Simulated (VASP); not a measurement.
# Sr4Ti3BiO12 in VASP: relaxation of the atoms with PBEsol

Aim: the relaxation of the atoms of Sr4Ti3BiO12 with PBEsol.

All numbers are computed with VASP 6.6.1; they aren't measurements. Logs are shortened: lines on timing, memory, paths and dates and some standing lists are left out, and cuts for length are marked.

### Step 1. The cell of the first run

The cell holds a repeated cell, 40 atoms: a = 7.783 Å, b = 7.783 Å, c = 7.783 Å, α = 90.00°, β = 90.00°, γ = 90.00°.

### Step 2. Relaxation of the atoms, PBEsol

Input file INCAR:

```
SYSTEM = Sr4Ti3BiO12
PREC = Accurate ; ENCUT = 520
EDIFF = 1E-7 ; ISMEAR = -1
SIGMA = 0.05 ; LREAL = Auto
LASPH = .True. ; NELM = 120
ALGO = Normal ; ISIF = 2
LWAVE = .False. ; LCHARG = .False.
GGA = PS ; IBRION = 2
NSW = 100 ; EDIFFG = -0.03
ISYM = -1 ; GGA_COMPAT = .False.
NELMIN = 4
```

Input file KPOINTS:

```
explicit points
1
Reciprocal
  0.25000000   0.25000000   0.25000000 1
```

Input file POSCAR:

```
Sr4Ti3BiO12
1.0
    7.7828210000      0.0000000000      0.0000000000
    0.0000000000      7.7828210000      0.0000000000
    0.0000000000      0.0000000000      7.7828210000
Sr Bi Ti O
8 2 6 24
Direct
    0.9999980000      0.0009930000      0.0029540000
    0.0000730000      0.0039270000      0.5027610000
    0.0026110000      0.5017600000      0.0056750000
    0.9988980000      0.5022890000      0.5013460000
    0.5012340000      0.0003340000      0.9997730000
    0.4988150000      0.9989080000      0.5018670000
    0.4939880000      0.5027470000      0.9996410000
    0.4990610000      0.5025700000      0.5010180000
    0.2487590000      0.2490430000      0.2455010000
    0.2497670000      0.2512860000      0.7441920000
    0.2493400000      0.7513880000      0.2467280000
    0.2435020000      0.7536790000      0.7473420000
    0.7469210000      0.2485780000      0.2510340000
    0.7518570000      0.2510460000      0.7502020000
    0.7483640000      0.7530900000      0.2496160000
    0.7529140000      0.7509250000      0.7453740000
    0.2571590000      0.2480750000      0.0022500000
    0.2482170000      0.2484100000      0.5006270000
    0.2493160000      0.7507990000      0.0006330000
    0.2476050000      0.7497350000      0.4971690000
    0.7483390000      0.2455430000      0.0028190000
    0.7498890000      0.2507650000      0.5018090000
    0.7502980000      0.7484270000      0.9962010000
    0.7508460000      0.7534870000      0.5000960000
    0.0007240000      0.2488710000      0.2471100000
    0.9985960000      0.2474010000      0.7481270000
    0.0024610000      0.7486670000      0.2514260000
    0.0049170000      0.7461330000      0.7522480000
    0.4984870000      0.2497310000      0.2488380000
    0.4994310000      0.2488040000      0.7481610000
    0.4940020000      0.7511440000      0.2493390000
    0.4996830000      0.7495780000      0.7473950000
    0.2497580000      0.0026800000      0.2501960000
    0.2491680000      0.9999580000      0.7540730000
    0.2522470000      0.4991540000      0.2524040000
    0.2457640000      0.4956490000      0.7501340000
    0.7509540000      0.9991580000      0.2515410000
    0.7453370000      0.0012630000      0.7512680000
    0.7566600000      0.4989240000      0.2509140000
    0.7522510000      0.5029430000      0.7544590000
```

Potentials or basis: VASP PAW PBE potentials, release 64 (Sr_sv, Bi_d, Ti_sv, O).

The run is started by

```
> cat potpaw_PBE.64/Sr_sv/POTCAR potpaw_PBE.64/Bi_d/POTCAR potpaw_PBE.64/Ti_sv/POTCAR potpaw_PBE.64/O/POTCAR > POTCAR
> mpirun -np 1 vasp_std > vasp.out
```

OUTCAR:

```text
SYSTEM = Sr4Ti3BiO12
   PREC = Accurate
   ENCUT = 520
   EDIFF = 1E-7
   ISMEAR = -1
   LREAL = Auto
   LASPH = .True.
   NELM = 120
   ISIF = 2
   GGA = PS
   IBRION = 2
   NSW = 100
   EDIFFG = -0.03
   ISYM = -1
   NELMIN = 4

 ion  position               nearest neighbor table
   1  1.000  0.001  0.003-  25 2.71  21 2.73  33 2.74  37 2.74  34 2.74  19 2.75  27 2.76  26 2.76
                            23 2.76  17 2.78  28 2.78  38 2.79   9 3.32  11 3.34  15 3.35  12 3.35
   2  0.000  0.004  0.503-  26 2.69  18 2.71  22 2.74  24 2.75  37 2.75  34 2.75  25 2.76  20 2.76
                            33 2.76  38 2.77  27 2.79  28 2.79  12 3.32  10 3.32  14 3.34  16 3.34
   3  0.003  0.502  0.006-  39 2.70  27 2.71  25 2.72  19 2.73  35 2.73  28 2.74  36 2.75  23 2.75
                            40 2.76  17 2.80  21 2.81  26 2.82  11 3.31   9 3.32  15 3.37  12 3.38
   4  0.999  0.502  0.501-  39 2.71  28 2.72  36 2.73  20 2.73  27 2.73  24 2.75  40 2.75  22 2.75
                            26 2.76  35 2.76  18 2.77  25 2.79  16 3.32  12 3.33  10 3.35  14 3.36
   5  0.501  0.000  1.000-  17 2.71  21 2.71  38 2.71  34 2.74  29 2.74  31 2.75  30 2.75  23 2.76
                            19 2.76  37 2.76  33 2.76  32 2.77  15 3.34  13 3.35   9 3.36  11 3.36
   6  0.499  0.999  0.502-  32 2.72  38 2.73  30 2.73  24 2.74  18 2.75  31 2.75  20 2.75  33 2.76
                            34 2.76  37 2.77  22 2.77  29 2.77  10 3.34  16 3.35  12 3.35  15 3.36
   7  0.494  0.503  1.000-  17 2.71  19 2.71  35 2.72  36 2.74  31 2.74  32 2.75  23 2.76  29 2.76
                            40 2.77  30 2.78  21 2.82  39 2.83  11 3.33   9 3.35  10 3.38  12 3.39
   8  0.499  0.503  0.501-  32 2.72  35 2.73  20 2.74  31 2.75  30 2.76  36 2.77  22 2.77  24 2.77
                            18 2.78  29 2.78  40 2.79  39 2.79  10 3.34  16 3.36  15 3.38  13 3.38
   9  0.249  0.249  0.246-  17 1.89  33 1.92  25 1.93  29 1.94  35 1.95  18 1.99   3 3.32   1 3.32
                             7 3.35   5 3.36   2 3.38   6 3.40   4 3.41   8 3.41  10 3.88  10 3.90
  10  0.250  0.251  0.744-  18 1.90  36 1.90  30 1.94  26 1.96  34 1.96  17 2.01   2 3.32   8 3.34
                             6 3.34   4 3.35   7 3.38   5 3.41   1 3.41   3 3.41   9 3.88   9 3.90
  11  0.249  0.751  0.247-  31 1.90  19 1.92  27 1.92  20 1.95  33 1.96  35 1.96   3 3.31   7 3.33
                             1 3.34   5 3.36   6 3.38   8 3.38   4 3.39   2 3.41
[... 32 lines left out ...]
  39  0.757  0.499  0.251-  13 1.95  15 1.98   3 2.70   4 2.71   8 2.79   7 2.83
  40  0.752  0.503  0.754-  16 1.93  14 1.96   4 2.75   3 2.76   7 2.77   8 2.79

IMPORTANT INFORMATION: All symmetrisations will be switched off!
NOSYMM: (Re-)initialisation of all symmetry stuff for point group C_1.

----------------------------------------------------------------------------------------

                                     Primitive cell

  volume of cell :     471.4234

  direct lattice vectors                    reciprocal lattice vectors
     7.782821000  0.000000000  0.000000000     0.128488115  0.000000000  0.000000000
     0.000000000  7.782821000  0.000000000     0.000000000  0.128488115  0.000000000
     0.000000000  0.000000000  7.782821000     0.000000000  0.000000000  0.128488115

  length of vectors
     7.782821000  7.782821000  7.782821000     0.128488115  0.128488115  0.128488115

  position of ions in fractional coordinates (direct lattice)
     0.999998000  0.000993000  0.002954000
     0.000073000  0.003927000  0.502761000
     0.002611000  0.501760000  0.005675000
     0.998898000  0.502289000  0.501346000
     0.501234000  0.000334000  0.999773000
     0.498815000  0.998908000  0.501867000
[... 32 lines left out ...]
     0.756660000  0.498924000  0.250914000
     0.752251000  0.502943000  0.754459000

  ion indices of the primitive-cell ions
   primitive index   ion index
                 1           1
                 2           2
                 3           3
                 4           4
                 5           5
                 6           6
[... 32 lines left out ...]
                39          39
                40          40

----------------------------------------------------------------------------------------

 KPOINTS: explicit points

Read explicit list of k-points.

 Found      1 k-points:

 Following reciprocal coordinates:
            Coordinates               Weight
  0.250000  0.250000  0.250000      1.000000
   k-points           NKPTS =      1   k-points in BZ     NKDIM =      1   number of bands    NBANDS=    195
   number of dos      NEDOS =    301   number of ions     NIONS =     40
   total plane-waves  NPLWV = 216000
   dimension x,y,z NGX =    60 NGY =   60 NGZ =   60
   dimension x,y,z NGXF=   120 NGYF=  120 NGZF=  120
   ions per type =               8   2   6  24
   NGX,Y,Z   is equivalent  to a cutoff of  12.82, 12.82, 12.82 a.u.
   NGXF,Y,Z  is equivalent  to a cutoff of  25.63, 25.63, 25.63 a.u.
 SYSTEM =  Sr4Ti3BiO12
   PREC   = accura    normal or accurate (medium, high low for compatibility)
   ISTART =      0    job   : 0-new  1-cont  2-samecut
   ICHARG =      2    charge: 1-file 2-atom 10-const
   ISPIN  =      1    spin polarized calculation?
   LNONCOLLINEAR =      F non collinear calculations
   LSORBIT =      F    spin-orbit coupling
   LASPH  =      T    aspherical Exc in radial PAW
   ENCUT  =  520.0 eV  38.22 Ry    6.18 a.u.  14.47 14.47 14.47*2*pi/ulx,y,z
   NELM   =    120;   NELMIN=  4; NELMDL= -5     # of ELM steps
   EDIFF  = 0.1E-06   stopping-criterion for ELM
   LREAL  =      T    real-space projection
   EDIFFG = -.3E-01   stopping-criterion for IOM
   NSW    =    100    number of steps for IOM
   IBRION =      2    ionic relax: 0-MD 1-quasi-New 2-CG
   NFREE  =      1    steps in history (QN), initial steepest desc. (CG)
   ISIF   =      2    stress and relaxation
   ISYM   =     -1    0-nonsym 1-usesym 2-fastsym
   POTIM  = 0.5000    time-step for ionic-motion
   TEBEG  =    0.0;   TEEND  =   0.0 temperature during run
   PSTRESS=    0.0 pullay stress
   NELECT =     326.0000    total number of electrons
   NUPDOWN=      -1.0000    fix difference up-down
   EMIN   =  10.00;   EMAX   =-10.00  energy-range for DOS
   EFERMI =   0.00;   METHOD = LEGACY
   ISMEAR =    -1;   SIGMA  =   0.05  broadening in eV -4-tet -1-fermi 0-gaus
   EFERMI_NEDOS =   21; number of points for ismear=-14 and -15
   IALGO  =     38    algorithm
   IMIX   =      4    mixing-type and parameters
     AMIX     =   0.40;   BMIX     =  1.00
     AMIX_MAG =   1.60;   BMIX_MAG =  1.00
  volume/ion in A,a.u.               =      11.79        79.53
  Fermi-wavevector in a.u.,A,eV,Ry     =   1.447695  2.735746 28.515362  2.095820
  Thomas-Fermi vector in A             =   2.565620
   LORBIT       =      0    0 simple, 1 ext, 2 COOP (PROOUT), +10 PAW based schemes
   GGA     = PS    functional components
   LHFCALC =     F    Hartree Fock is set to
   AEXX    =    0.0000 exact exchange contribution
   IVDW    =     0    specifies the selected vdW correction
   LEPSILON=     F    determine dielectric tensor
   LRPA    =     F    only Hartree local field effects (RPA)
 conjugate gradient relaxation of ions
 non-spin polarized calculation
  energy-cutoff  :      520.00
  volume of cell :      471.42
 maximum number of plane-waves:     12704
 NGX is ok and might be reduce to    60

--------------------------------------- Ionic step        1  -------------------------------------------

 number of electron     326.0000032 magnetization

 Free energy of the ion-electron system (eV)
  ---------------------------------------------------
  ext. energy  EPLUGINS =         0.00000000
  ---------------------------------------------------
  free energy    TOTEN  =      -305.58091718 eV

  energy without entropy =     -305.42828169  energy(sigma->0) =     -305.50459943

------------------------ aborting loop because EDIFF is reached ----------------------------------------

  FORCE on cell =-STRESS in cart. coord.  units (eV):
  Direction    XX          YY          ZZ          XY          YZ          ZX
  --------------------------------------------------------------------------------------
  -------------------------------------------------------------------------------------
  Total       49.3055024     50.3446652     47.5101831     -2.3494524     -2.4288368     -2.3897722
  in kB      167.5694502    171.1011442    161.4678864     -7.9848380     -8.2546335     -8.1218688
  external PRESSURE =     166.7128269 kB  Pullay stress =       0.0000000 kB
[... 203 lines left out ...]
  FREE ENERGIE OF THE ION-ELECTRON SYSTEM (eV)
  ---------------------------------------------------
  free  energy   TOTEN  =      -307.9873853355 eV

  energy  without entropy=     -307.9812993590  energy(sigma->0) =     -307.98434235

[... ionic steps 4 to 89 ...]

--------------------------------------- Ionic step       90  -------------------------------------------

 number of electron     326.0000016 magnetization

------------------------ aborting loop because EDIFF is reached ----------------------------------------

  FORCE on cell =-STRESS in cart. coord.  units (eV):
  Direction    XX          YY          ZZ          XY          YZ          ZX
  --------------------------------------------------------------------------------------
  -------------------------------------------------------------------------------------
  Total       41.0722427     41.1732487     37.8926346      1.9623978     -1.9823267     -1.1972169
  in kB      139.5879320    139.9312108    128.7817309      6.6693961     -6.7371264     -4.0688556
  external PRESSURE =     136.1002913 kB  Pullay stress =       0.0000000 kB
[... 133 lines left out ...]
  energy  without entropy=     -311.1972274877  energy(sigma->0) =     -311.19726486

--------------------------------------- Ionic step       92  -------------------------------------------

 number of electron     326.0000015 magnetization

 Free energy of the ion-electron system (eV)
  ---------------------------------------------------
  ext. energy  EPLUGINS =         0.00000000
  ---------------------------------------------------
  free energy    TOTEN  =      -311.19785900 eV

  energy without entropy =     -311.19778490  energy(sigma->0) =     -311.19782195

 E-fermi :   6.4660     XC(G=0): -11.7251

 val. band max:        5.9491504869   @ k =   0.2500   0.2500   0.2500
 cond. band min:       6.9850546255   @ k =   0.2500   0.2500   0.2500
 fundamental gap:      1.0359041386
 Fermi energy:         6.4660163399

 k-point     1 :       0.2500    0.2500    0.2500
  band No.  band energies     occupation
      1     -51.5616      2.00000
      2     -51.5200      2.00000
      3     -51.2512      2.00000
      4     -51.2442      2.00000
      5     -51.0888      2.00000
      6     -51.0868      2.00000
[... 167 lines left out ...]
    174       8.4559      0.00000
    175       8.5248      0.00000
 [bands above 175 left out]

------------------------ aborting loop because EDIFF is reached ----------------------------------------

  FORCE on cell =-STRESS in cart. coord.  units (eV):
  Direction    XX          YY          ZZ          XY          YZ          ZX
  --------------------------------------------------------------------------------------
  -------------------------------------------------------------------------------------
  Total       41.1107248     41.2239884     37.9086625      1.9547084     -1.8647741     -1.2971891
  in kB      139.7187174    140.1036544    128.8362034      6.6432628     -6.3376124     -4.4086207
  external PRESSURE =     136.2195250 kB  Pullay stress =       0.0000000 kB
[... 55 lines left out ...]
  FREE ENERGIE OF THE ION-ELECTRON SYSTEM (eV)
  ---------------------------------------------------
  free  energy   TOTEN  =      -311.1978589965 eV

  energy  without entropy=     -311.1977848965  energy(sigma->0) =     -311.19782195

 reached required accuracy - stopping structural energy minimisation
```

It took 2.4 h on 1 thread of Intel Xeon 6975P-C (Granite Rapids), shared host; peak memory 0.59 GiB.

Results:

```yaml
Free_energy: -311.1979 eV
Energy_gained_by_relaxing: 140.4 meV/atom
Ionic_steps: 92
Pressure_after_relaxing: 13.6 GPa
Largest_force_after_relaxing: 0.029 eV/Å
Band_gap_on_the_k_mesh: 1.04 eV
```

Forces on the atoms (eV/Å):
```
Sr   0.002  0.018  0.015
Sr  -0.007 -0.015 -0.009
Sr  -0.010  0.008  0.002
Sr  -0.018 -0.012  0.013
Sr   0.000  0.008 -0.008
Sr  -0.001 -0.002 -0.008
Sr   0.013  0.018  0.009
Sr  -0.016 -0.015 -0.017
Bi   0.006  0.005 -0.017
Bi  -0.003  0.004  0.002
Ti   0.013 -0.006 -0.005
Ti  -0.008  0.001  0.009
Ti   0.003 -0.009 -0.008
Ti   0.008 -0.010  0.001
Ti   0.007  0.007  0.001
Ti   0.006 -0.017  0.007
O    0.004 -0.018  0.013
O   -0.011  0.005  0.001
O    0.012  0.002 -0.011
O    0.005 -0.009  0.000
O   -0.012  0.013 -0.011
O   -0.004 -0.013  0.010
O   -0.008 -0.007  0.013
O   -0.005  0.018 -0.003
O    0.002 -0.007 -0.005
O    0.001  0.014  0.015
O    0.009 -0.004 -0.013
O   -0.008  0.016  0.000
O    0.003  0.022  0.010
O   -0.005 -0.005 -0.007
O    0.003 -0.003  0.006
O    0.007 -0.013 -0.004
O    0.012 -0.003 -0.026
O   -0.023 -0.007 -0.003
O    0.012 -0.006  0.017
O    0.003  0.012  0.006
O    0.007  0.011  0.005
O    0.019 -0.002 -0.003
O   -0.008  0.002  0.002
O   -0.006  0.000  0.000
```

Step by step:
```csv
step,energy change (eV),largest force (eV/Å),pressure (GPa)
1,0.0000,4.9876,16.67
4,-0.4320,8.1757,20.39
7,-3.0732,1.0420,17.46
10,-3.1976,0.3231,17.70
13,-3.2133,0.6566,17.67
16,-3.2623,0.8282,17.59
19,-3.3212,0.7071,17.58
22,-3.3600,0.6665,17.56
25,-3.4497,0.6144,17.40
28,-3.6454,0.6934,16.81
31,-4.0349,1.4517,15.76
34,-4.3514,0.9724,15.17
37,-4.8187,0.5901,14.15
40,-5.0880,0.8517,14.04
43,-5.2679,0.4017,13.93
46,-5.3592,0.5430,13.76
49,-5.4716,0.3039,13.86
52,-5.5091,0.4664,13.74
55,-5.5523,0.2767,13.61
58,-5.5642,0.2325,13.58
61,-5.5808,0.0912,13.62
64,-5.5876,0.2295,13.64
67,-5.5970,0.0945,13.64
70,-5.6006,0.1485,13.65
73,-5.6048,0.0504,13.63
76,-5.6067,0.0895,13.62
79,-5.6098,0.0427,13.60
82,-5.6113,0.0776,13.59
85,-5.6130,0.0500,13.59
88,-5.6151,0.0307,13.60
91,-5.6164,0.0623,13.62
92,-5.6169,0.0290,13.62
```

Final structure:
```
CELL_PARAMETERS angstrom
7.78282 0.00000 0.00000
0.00000 7.78282 0.00000
0.00000 0.00000 7.78282
ATOMIC_POSITIONS crystal
Sr 0.98685 0.98690 0.99848
Sr 0.97760 0.97904 0.50166
Sr 0.98846 0.50886 0.99168
Sr 0.98935 0.51396 0.50619
Sr 0.51124 0.98856 0.00885
Sr 0.51055 0.99054 0.49367
Sr 0.52208 0.52171 0.99955
Sr 0.51161 0.51521 0.50162
Bi 0.24467 0.25497 0.25021
Bi 0.25451 0.24586 0.75021
Ti 0.24775 0.74677 0.23976
Ti 0.24970 0.75403 0.74063
Ti 0.75334 0.25233 0.26056
Ti 0.74591 0.25104 0.75974
Ti 0.75079 0.74947 0.25021
Ti 0.74713 0.75325 0.75027
O 0.30180 0.31186 0.00300
O 0.19386 0.19308 0.49736
O 0.24549 0.69273 0.00959
O 0.25517 0.80517 0.50774
O 0.69505 0.24497 0.99264
O 0.80775 0.25453 0.49054
O 0.75610 0.75573 0.00031
O 0.74430 0.74357 0.50006
O 0.98133 0.25151 0.17457
O 0.98316 0.24713 0.79778
O 0.99796 0.74903 0.25757
O 0.99693 0.75436 0.74672
O 0.51445 0.24643 0.29679
O 0.52203 0.25085 0.67446
O 0.50242 0.74831 0.24559
O 0.50207 0.74810 0.75735
O 0.25127 0.98545 0.20176
O 0.25556 0.97823 0.82562
O 0.24814 0.51846 0.32568
O 0.24343 0.51676 0.70104
O 0.75213 0.99710 0.25492
O 0.74457 0.99757 0.74247
O 0.75033 0.50175 0.24308
O 0.75138 0.50268 0.75430
```

Caveat: the PAW data sets were made with another functional, which shifts forces and pressure a little; spin-orbit coupling is left out, which moves the levels of the heavy elements.
